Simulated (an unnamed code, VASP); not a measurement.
## Cu4Bi2S: VASP beside the unnamed code

```
CELL_PARAMETERS angstrom
4.11963 0.00000 0.00000
-2.05982 3.56770 0.00000
0.00000 0.00000 9.13215
ATOMIC_POSITIONS crystal
Cu 0.33333 0.66667 0.95794
Cu 0.66667 0.33333 0.04206
Cu 0.00000 0.00000 0.12967
Cu 0.00000 0.00000 0.87033
Bi 0.33333 0.66667 0.28791
Bi 0.66667 0.33333 0.71209
S 0.00000 0.00000 0.50000
```

Alike in both runs: functional PBE; k mesh 12 × 12 × 4; occupations gaussian, width 0.1 eV; no spin polarisation.

The unnamed code relaxed the structure, and its values are those at the end. VASP's run is a single point on that final structure, the one shown.

|  | VASP | unnamed code |
| --- | --- | --- |
| version | VASP 6.6.1 | unnamed code |
| potentials or method | VASP PAW PBE potentials, release 64 (Cu, Bi_d, S) | scalar-relativistic, plane waves, PAW |
| plane-wave cutoff (eV) | 520 | 420 |
| valence electrons in the cell | 80 | 112 |

```csv
,VASP,unnamed code,unnamed code less VASP
gap on the k mesh at the Fermi level (eV),none,none,-
pressure (GPa),0.1,0.0,-0.10
rms of the force components (eV/Å),0.008,0.000,-0.0081
```

A gap of «none» marks a metal or a gap that the smearing closes. VASP's potentials hold 80 valence electrons a cell and the unnamed code's 112, so a difference there can come from the potentials and not from the codes.

Spin-orbit coupling is off throughout.

Run times:

- unnamed code: 66 s of wall time on 3 threads of an Arm Neoverse V1, started by `dft run input.yaml --threads 3 --pin off --max-ram 7680MiB --backend cpu --events-out ev --progress --plain --runs-dir out`.

Each time is that of a single run on a host shared with other jobs, which can slow it. The unnamed code's time covers its whole relaxation, of 5 steps. The unnamed code was a development build.
